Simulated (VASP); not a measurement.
# AcP (Fm-3m) in VASP: notebook

AcP is run at these levels: PBEsol, PBEsol+D3(BJ); tasks: single point.

Everything below comes from runs of VASP 6.6.1. Logs are shortened: lines on timing, memory, paths and dates and some standing lists are left out, and cuts for length are marked.

## 1. The cell of the first run

It takes space group Fm-3m (No. 225, cubic). Conventional cell: a = 6.182 Å, b = 6.182 Å, c = 6.182 Å, α = 90.00°, β = 90.00°, γ = 90.00°. Ac (site symmetry m-3m) has 6 P at 3.09 Å within 4.1 Å. Within 4.1 Å of P (site symmetry m-3m) lie 6 Ac at 3.09 Å.

## 2. Single point, PBEsol (29.53 Å³/atom)

Input file INCAR:

```
ALGO = Normal
EDIFF = 1E-6
ENCUT = 500
GGA = PS
GGA_COMPAT = False
ISIF = 2
ISMEAR = 0
LASPH = True
LCHARG = False
LMAXMIX = 6
LREAL = False
LWAVE = False
NBANDS = 15
NELM = 200
PREC = Accurate
SIGMA = 0.05
```

Input file KPOINTS:

```
k-points
0
Gamma
  8 8 8
```

Input file POSCAR:

```
AcP
1.0
    0.0000000000      3.0907793211      3.0907793211
    3.0907793211      0.0000000000      3.0907793211
    3.0907793211      3.0907793211      0.0000000000
Ac P
1 1
Direct
    0.5000000000      0.5000000000      0.5000000000
    0.0000000000      0.0000000000      0.0000000000
```

Potentials or basis: VASP PAW PBE potentials, release 64 (Ac, P).

Started as:

```sh
$ cat potpaw_PBE.64/Ac/POTCAR potpaw_PBE.64/P/POTCAR > POTCAR
$ mpirun -np 1 vasp_std > vasp.out
```

OUTCAR:

```text
EDIFF = 1E-6
   ENCUT = 500
   GGA = PS
   ISIF = 2
   ISMEAR = 0
   LASPH = True
   LREAL = False
   NELM = 200
   PREC = Accurate

 ion  position               nearest neighbor table
   1  0.500  0.500  0.500-   2 3.09   2 3.09   2 3.09   2 3.09   2 3.09   2 3.09
   2  0.000  0.000  0.000-   1 3.09   1 3.09   1 3.09   1 3.09   1 3.09   1 3.09

  LATTYP: Found a face centered cubic cell.
 ALAT       =     6.1815586422

  Lattice vectors:

 A1 = (   0.0000000000,   3.0907793211,   3.0907793211)
 A2 = (   3.0907793211,   0.0000000000,   3.0907793211)
 A3 = (   3.0907793211,   3.0907793211,   0.0000000000)

Analysis of symmetry for initial positions (statically):
=====================================================================
 Subroutine PRICEL returns:
 Original cell was already a primitive cell.

 Routine SETGRP: Setting up the symmetry group for a
 face centered cubic supercell.

 Subroutine GETGRP returns: Found 48 space group operations
 (whereof 48 operations were pure point group operations)
 out of a pool of 48 trial point group operations.

The static configuration has the point symmetry O_h .

Analysis of symmetry for dynamics (positions and initial velocities):
=====================================================================
 Subroutine PRICEL returns:
 Original cell was already a primitive cell.

 Routine SETGRP: Setting up the symmetry group for a
 face centered cubic supercell.

 Subroutine GETGRP returns: Found 48 space group operations
 (whereof 48 operations were pure point group operations)
 out of a pool of 48 trial point group operations.

The dynamic configuration has the point symmetry O_h .

 Subroutine INISYM returns: Found 48 space group operations
 (whereof 48 operations are pure point group operations),
 and found     1 'primitive' translations

----------------------------------------------------------------------------------------

                                     Primitive cell

  volume of cell :      59.0519

  direct lattice vectors                    reciprocal lattice vectors
     0.000000000  3.090779321  3.090779321    -0.161771498  0.161771498  0.161771498
     3.090779321  0.000000000  3.090779321     0.161771498 -0.161771498  0.161771498
     3.090779321  3.090779321  0.000000000     0.161771498  0.161771498 -0.161771498

  length of vectors
     4.371022034  4.371022034  4.371022034     0.280196453  0.280196453  0.280196453

  position of ions in fractional coordinates (direct lattice)
     0.500000000  0.500000000  0.500000000
     0.000000000  0.000000000  0.000000000

  ion indices of the primitive-cell ions
   primitive index   ion index
                 1           1
                 2           2

----------------------------------------------------------------------------------------

 KPOINTS: k-points

Automatic generation of k-mesh.
 Grid dimensions read from file:
 generate k-points for:    8    8    8

 Generating k-lattice:

  Cartesian coordinates                     Fractional coordinates (reciprocal lattice)
    -0.020221437  0.020221437  0.020221437     0.125000000  0.000000000  0.000000000
     0.020221437 -0.020221437  0.020221437     0.000000000  0.125000000  0.000000000
     0.020221437  0.020221437 -0.020221437     0.000000000  0.000000000  0.125000000

  Length of vectors
     0.035024557  0.035024557  0.035024557

  Shift w.r.t. Gamma in fractional coordinates (k-lattice)
     0.000000000  0.000000000  0.000000000

 Subroutine IBZKPT returns following result:
 ===========================================

 Found     29 irreducible k-points:

 Following reciprocal coordinates:
            Coordinates               Weight
  0.000000  0.000000  0.000000      1.000000
  0.125000  0.000000  0.000000      8.000000
  0.250000  0.000000  0.000000      8.000000
  0.375000  0.000000  0.000000      8.000000
  0.500000  0.000000  0.000000      4.000000
  0.125000  0.125000  0.000000      6.000000
[... 16 lines left out ...]
  0.500000  0.250000  0.125000     48.000000
 -0.375000  0.250000  0.125000     24.000000
 [... further k-points ...]
   k-points           NKPTS =     29   k-points in BZ     NKDIM =     29   number of bands    NBANDS=     15
   number of dos      NEDOS =    301   number of ions     NIONS =      2
   total plane-waves  NPLWV =  32768
   dimension x,y,z NGX =    32 NGY =   32 NGZ =   32
   dimension x,y,z NGXF=    64 NGYF=   64 NGZF=   64
   ions per type =               1   1
   NGX,Y,Z   is equivalent  to a cutoff of  12.17, 12.17, 12.17 a.u.
   NGXF,Y,Z  is equivalent  to a cutoff of  24.34, 24.34, 24.34 a.u.
 SYSTEM =  unknown system
   PREC   = accura    normal or accurate (medium, high low for compatibility)
   ISTART =      0    job   : 0-new  1-cont  2-samecut
   ICHARG =      2    charge: 1-file 2-atom 10-const
   ISPIN  =      1    spin polarized calculation?
   LNONCOLLINEAR =      F non collinear calculations
   LSORBIT =      F    spin-orbit coupling
   LASPH  =      T    aspherical Exc in radial PAW
   ENCUT  =  500.0 eV  36.75 Ry    6.06 a.u.   7.97  7.97  7.97*2*pi/ulx,y,z
   NELM   =    200;   NELMIN=  2; NELMDL= -5     # of ELM steps
   EDIFF  = 0.1E-05   stopping-criterion for ELM
   LREAL  =      F    real-space projection
   EDIFFG = 0.1E-04   stopping-criterion for IOM
   NSW    =      0    number of steps for IOM
   IBRION =     -1    ionic relax: 0-MD 1-quasi-New 2-CG
   NFREE  =      0    steps in history (QN), initial steepest desc. (CG)
   ISIF   =      2    stress and relaxation
   ISYM   =      2    0-nonsym 1-usesym 2-fastsym
   POTIM  = 0.5000    time-step for ionic-motion
   TEBEG  =    0.0;   TEEND  =   0.0 temperature during run
   PSTRESS=    0.0 pullay stress
   NELECT =      16.0000    total number of electrons
   NUPDOWN=      -1.0000    fix difference up-down
   EMIN   =  10.00;   EMAX   =-10.00  energy-range for DOS
   EFERMI =   0.00;   METHOD = LEGACY
   ISMEAR =     0;   SIGMA  =   0.05  broadening in eV -4-tet -1-fermi 0-gaus
   EFERMI_NEDOS =   21; number of points for ismear=-14 and -15
   IALGO  =     38    algorithm
   IMIX   =      4    mixing-type and parameters
     AMIX     =   0.40;   BMIX     =  1.00
     AMIX_MAG =   1.60;   BMIX_MAG =  1.00
  volume/ion in A,a.u.               =      29.53       199.25
  Fermi-wavevector in a.u.,A,eV,Ry     =   1.059344  2.001869 15.268577  1.122209
  Thomas-Fermi vector in A             =   2.194686
   LORBIT       =      0    0 simple, 1 ext, 2 COOP (PROOUT), +10 PAW based schemes
   GGA     = PS    functional components
   LHFCALC =     F    Hartree Fock is set to
   AEXX    =    0.0000 exact exchange contribution
   IVDW    =     0    specifies the selected vdW correction
   LEPSILON=     F    determine dielectric tensor
   LRPA    =     F    only Hartree local field effects (RPA)
 non-spin polarized calculation
 Gauss-broadening in eV      SIGMA  =   0.05
  energy-cutoff  :      500.00
  volume of cell :       59.05
 maximum number of plane-waves:      1524
   NGX = 15   NGY = 15   NGZ = 15

 number of electron      15.9999999 magnetization

 Free energy of the ion-electron system (eV)
  ---------------------------------------------------
  ext. energy  EPLUGINS =         0.00000000
  ---------------------------------------------------
  free energy    TOTEN  =       -13.16262787 eV

  energy without entropy =      -13.16227599  energy(sigma->0) =      -13.16245193

 E-fermi :   5.5127     XC(G=0):  -9.9155

 val. band max:        5.4756985952   @ k =   0.5000   0.5000   0.0000
 cond. band min:       5.5328542187   @ k =   0.0000   0.0000   0.0000
 fundamental gap:      0.0571556235
 Fermi energy:         5.5126994350

 k-point     1 :       0.0000    0.0000    0.0000
  band No.  band energies     occupation
      1     -28.5188      2.00000
      2      -8.1023      2.00000
      3      -8.1023      2.00000
      4      -8.1023      2.00000
      5      -3.7372      2.00000
      6       5.5329      0.56863
      7       5.5329      0.56863
      8       5.5329      0.56863
      9       7.4653      0.00000
     10       7.4653      0.00000
     11       7.4653      0.00000
     12       8.6061      0.00000
     13       8.6061      0.00000
     14       8.6308      0.00000
     15       9.9225      0.00000

 k-point     2 :       0.1250    0.0000    0.0000
  band No.  band energies     occupation
      1     -28.5140      2.00000
      2      -8.2789      2.00000
      3      -8.1123      2.00000
      4      -8.1123      2.00000
      5      -3.4609      2.00000
      6       4.7675      2.00000
      7       5.1333      2.00000
      8       5.1333      2.00000
      9       7.4742      0.00000
     10       7.7258      0.00000
     11       7.7258      0.00000
     12       9.2205      0.00000
     13       9.2205      0.00000
     14       9.4676      0.00000
     15      10.4676      0.00000

 k-point     3 :       0.2500    0.0000    0.0000
  band No.  band energies     occupation
      1     -28.5023      2.00000
      2      -8.6456      2.00000
      3      -8.1364      2.00000
      4      -8.1364      2.00000
      5      -2.8266      2.00000
      6       3.5577      2.00000
      7       4.4830      2.00000
      8       4.4830      2.00000
      9       7.6599      0.00000
     10       8.4147      0.00000
     11       8.4147      0.00000
     12      10.4871      0.00000
     13      10.4871      0.00000
     14      11.0712      0.00000
     15      11.4901      0.00000
[... 343 lines left out ...]
 k-point    23 :       0.5000    0.2500    0.1250
  band No.  band energies     occupation
      1     -28.4845      2.00000
      2      -8.8416      2.00000
      3      -8.3672      2.00000
      4      -8.2217      2.00000
      5      -2.4601      2.00000
      6       3.0518      2.00000
      7       4.1748      2.00000
      8       4.6298      2.00000
      9       7.5885      0.00000
     10       9.7636      0.00000
     11      10.0663      0.00000
     12      10.3454      0.00000
     13      11.1851      0.00000
     14      11.8259      0.00000
     15      12.0821      0.00000

 k-point    24 :      -0.3750    0.2500    0.1250
  band No.  band energies     occupation
      1     -28.4806      2.00000
      2      -8.9030      2.00000
      3      -8.3851      2.00000
      4      -8.2491      2.00000
      5      -2.3642      2.00000
      6       2.9708      2.00000
      7       4.2316      2.00000
      8       4.3777      2.00000
      9       8.4087      0.00000
     10       8.7670      0.00000
     11      10.6690      0.00000
     12      10.9519      0.00000
     13      11.4700      0.00000
     14      11.7196      0.00000
     15      12.2080      0.00000

 [... further k-points ...]
[... 5 lines left out ...]
  --------------------------------------------------------------------------------------
  -------------------------------------------------------------------------------------
  Total        0.5499337      0.5499337      0.5499337     -0.0000000     -0.0000000     -0.0000000
  in kB       14.9206213     14.9206213     14.9206213     -0.0000000     -0.0000000     -0.0000000
  external PRESSURE =      14.9206213 kB  Pullay stress =       0.0000000 kB

 VOLUME and BASIS-vectors are now :
 -----------------------------------------------------------------------------
  energy-cutoff  :      500.00
  volume of cell :       59.05
      direct lattice vectors                 reciprocal lattice vectors
     0.000000000  3.090779321  3.090779321    -0.161771498  0.161771498  0.161771498
     3.090779321  0.000000000  3.090779321     0.161771498 -0.161771498  0.161771498
     3.090779321  3.090779321  0.000000000     0.161771498  0.161771498 -0.161771498

 POSITION                                       TOTAL-FORCE (eV/Angst)
 -----------------------------------------------------------------------------------
      3.09078      3.09078      3.09078         0.000000      0.000000      0.000000
      0.00000      0.00000      0.00000        -0.000000     -0.000000     -0.000000
 -----------------------------------------------------------------------------------
    total drift:                                0.000000     -0.000000      0.000000

  FREE ENERGIE OF THE ION-ELECTRON SYSTEM (eV)
  ---------------------------------------------------
  free  energy   TOTEN  =       -13.1626278717 eV

  energy  without entropy=      -13.1622759915  energy(sigma->0) =      -13.16245193
```

It took 17 s on 1 thread of Intel Xeon Platinum 8488C (Sapphire Rapids), shared host; peak memory 0.19 GiB.

What came out:

```
Free energy            : -13.1626 eV
Pressure               : 1.5 GPa
Band gap on the k mesh : zero (bands 8 and 9 overlap by 0.06 eV)
```

Caveat: the PAW data sets were made with another functional, which shifts forces and pressure a little; spin-orbit coupling is left out, which moves the levels of the heavy elements.

## 3. Single point, PBEsol+D3(BJ)

This run uses another cell than the first one, of 30.13 Å³/atom.

Input file INCAR:

```
  PREC = Accurate
  ENCUT = 500
  EDIFF = 1E-6
  ISMEAR = -1
  SIGMA = 0.05
  LREAL = False
  LASPH = True
  NELM = 200
  ALGO = Normal
  ISIF = 2
  LWAVE = False
  LCHARG = False
  GGA = PS
  IVDW = 12
  NBANDS = 15
  GGA_COMPAT = False
  LMAXMIX = 6
```

Input file KPOINTS:

```
regular mesh
0
Gamma
  8 8 8
```

Input file POSCAR:

```
AcP
1.0
    0.0000000000      3.1116635987      3.1116635987
    3.1116635987      0.0000000000      3.1116635987
    3.1116635987      3.1116635987      0.0000000000
Ac P
1 1
Direct
    0.5000000000      0.5000000000      0.5000000000
    0.0000000000      0.0000000000      0.0000000000
```

Potentials or basis: VASP PAW PBE potentials, release 64 (Ac, P).

Started as:

```sh
$ cat potpaw_PBE.64/Ac/POTCAR potpaw_PBE.64/P/POTCAR > POTCAR
$ mpirun -np 1 vasp_std > vasp.out
```

It took 16 s on 1 thread of Intel Xeon Platinum 8488C (Sapphire Rapids), shared host; peak memory 0.2 GiB.

Results (log left out):

- Free energy: -14.0057 eV
- Pressure: -2.4 GPa
- Band gap on the k mesh: zero (bands 8 and 9 overlap by 0.08 eV)
- Dispersion energy per atom: -0.418 eV

Levels at points of the mesh, in eV from the Fermi level:
```tsv
k point	band 6	band 7	band 8	band 9	band 10	band 11
(0.00, 0.00, 0.00)	0.00	0.00	0.00	1.93	1.93	1.93
(0.50, 0.00, 0.00)	-3.27	-1.64	-1.64	3.41	4.94	4.96
(0.50, 0.50, 0.00)	-0.60	-0.09	-0.09	-0.08	4.45	4.78
```

Caveat: the PAW data sets were made with another functional, which shifts forces and pressure a little; spin-orbit coupling is left out, which moves the levels of the heavy elements.

The gap in the log of VASP goes by the Fermi energy; the results here count the filled bands.